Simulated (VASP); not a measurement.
## GaAg2SbS: single point with PBE

The system is GaAg2SbS.

```
CELL_PARAMETERS angstrom
5.39351 0.00000 0.00000
0.00000 5.39351 0.00000
0.00000 0.00000 5.37861
ATOMIC_POSITIONS crystal
Ga 0.50000 0.50000 0.50000
Ag 0.00000 0.50000 0.00000
Ag 0.50000 0.00000 0.00000
Sb 0.50000 0.50000 0.00000
S 0.00000 0.00000 0.00000
```

The cell was generated, and may not be a known phase.

```
Program                : VASP 6.6.1
Task                   : single point
Functional             : PBE
Potentials or basis    : VASP PAW PBE potentials, release 64 (Ga_d, Ag, Sb, S)
Cutoff                 : 500 eV
k mesh                 : 3 × 3 × 2
Occupations            : gaussian, width 0.15 eV
Spin                   : no spin polarisation
Dipole correction      : no
Further INCAR settings : ALGO = Normal; EDIFF = 1e-06; NBANDS = 31
```

The pressure is 0.4 GPa and the band gap on the k mesh is zero (bands 23 and 24 overlap by 1.33 eV).

Stress tensor (GPa, compression positive):
```
0.50 0.00 0.00
0.00 0.50 0.00
0.00 0.00 0.15
```

Levels at points of the mesh, in eV from the Fermi level:
```
           k point  band 21  band 22  band 23  band 24  band 25  band 26
(0.00, 0.00, 0.00)    -2.66    -1.40    -1.22    -1.22     0.19     1.45
(0.00, 0.00, 0.50)    -1.77    -0.93    -0.93     0.54     1.35     1.35
```

Wall time 62 s on 1 thread of Intel Xeon 8481C, on a shared host, peak memory 0.25 GiB.

Caveat: the k points lie up to 0.58 Å⁻¹ apart, too coarse for converged energies and pressures of a metal; spin-orbit coupling is left out, which moves the levels of the heavy elements.
